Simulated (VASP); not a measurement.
Input of a VASP 6.6.1 run:

Contents of INCAR:

```
ALGO     = Normal         # electronic algorithm
DIPOL    = 0.5 0.5 0.377
EDIFF    = 1E-6           # SCF threshold, eV
ENCUT    = 400            # plane-wave cutoff, eV
GGA      = PE             # functional
GGA_COMPAT= F            
IDIPOL   = 3            
ISIF     = 2              # what is computed and relaxed
ISMEAR   = 0              # smearing method
IVDW     = 12             # dispersion correction
LASPH    = T              # aspherical terms in the spheres
LCHARG   = F              # write CHGCAR
LDIPOL   = T            
LREAL    = F              # projectors in reciprocal space
LWAVE    = F              # write WAVECAR
NBANDS   = 26             # bands
NELM     = 120            # most SCF steps
NELMDL   = -8           
PREC     = Accurate       # precision mode
SIGMA    = 0.05           # smearing width, eV
```

File KPOINTS:

```
k-points
0
Gamma
  6 6 1
```

Contents of POSCAR:

```
InSb
1.0
    4.6453220850      0.0000000000      0.0000000000
   -2.3226610425      4.0229669344      0.0000000000
    0.0000000000      0.0000000000     19.0491155792
In Sb
2 2
Direct
    0.3333333333      0.6666666667      0.2768925291
    1.1111111111      1.2222222222      0.5170379453
    0.6666666667      0.3333333333      0.2362314398
    0.7777777778      1.5555555556      0.4763768560
```

Potentials or basis: VASP PAW PBE potentials, release 64 (In_d, Sb).

Command:

```sh
$ cat potpaw_PBE.64/In_d/POTCAR potpaw_PBE.64/Sb/POTCAR > POTCAR
$ mpirun -np 1 vasp_std > vasp.out
```

**Question.** What does it give for the dispersion energy per atom?

**Answer.** -0.195 eV.

**Question.** Estimate the band gap on the k mesh.

**Answer.** 0.21 eV (least direct gap 0.31 eV).

Forces in eV/Å, atoms in the order of the input:
```
In   0.000  0.022  0.153
In   0.000 -0.035  0.057
Sb   0.000 -0.058 -0.025
Sb   0.000  0.071 -0.185
```

Caveat: the cell differs from its parent crystal (layers slid over each other); semilocal functionals underestimate gaps, and a narrow one can read as zero; spin-orbit coupling is left out, which moves the levels of the heavy elements.

Cost: the PBE+D3(BJ) single point behind this (4 atoms in its input) took 4.7 min of wall time on one MPI rank of Intel Xeon 8481C. The host was shared with other jobs.
